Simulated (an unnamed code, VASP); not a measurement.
# Two plane-wave programs on W4S9

```
W S
1.0
     3.18775    5.52134    0.00000
     6.37549    0.00000    0.00000
     3.18775    1.84045   -7.47444
W S
4 9
Direct
  0.00068 0.00068 0.99797
  0.00068 0.50068 0.99797
  0.50068 0.00068 0.99797
  0.50068 0.50068 0.99797
  0.40407 0.40407 0.78778
  0.40407 0.90407 0.78778
  0.90407 0.40407 0.78778
  0.90407 0.90407 0.78778
  0.26395 0.26395 0.20816
  0.26395 0.76395 0.20816
  0.76395 0.26395 0.20816
  0.76395 0.76395 0.20816
  0.84850 0.83797 0.46356
```

Alike in both runs: task relaxation of the atoms; functional PBE; k mesh 3 × 3 × 3; occupations gaussian, width 0.02 eV; no spin polarisation.

|  | VASP | unnamed code |
| --- | --- | --- |
| version | VASP 6.6.1 | unnamed code |
| potentials or method | VASP PAW PBE potentials, release 64 (W_sv, S) | scalar-relativistic, plane waves, PAW |
| plane-wave cutoff (eV) | 520 | 420 |
| valence electrons in the cell | 110 | 110 |

```csv
,VASP,unnamed code,unnamed code less VASP
"gap on the k mesh at the Fermi level, each at its own relaxed structure (eV)",0.12,1.43,+1.305
```

Spin-orbit coupling is off throughout.

Run times:

- unnamed code: 197 s of wall time on 4 threads of an Arm Neoverse V1, started by `dft run input.yaml --threads 4 --pin off --max-ram 10240MiB --backend cpu --events-out ev --progress --plain --runs-dir out`.

Each time is that of a single run on a shared host, so it is rough. The unnamed code's time covers its whole relaxation, of 21 steps. The unnamed code was a development build.
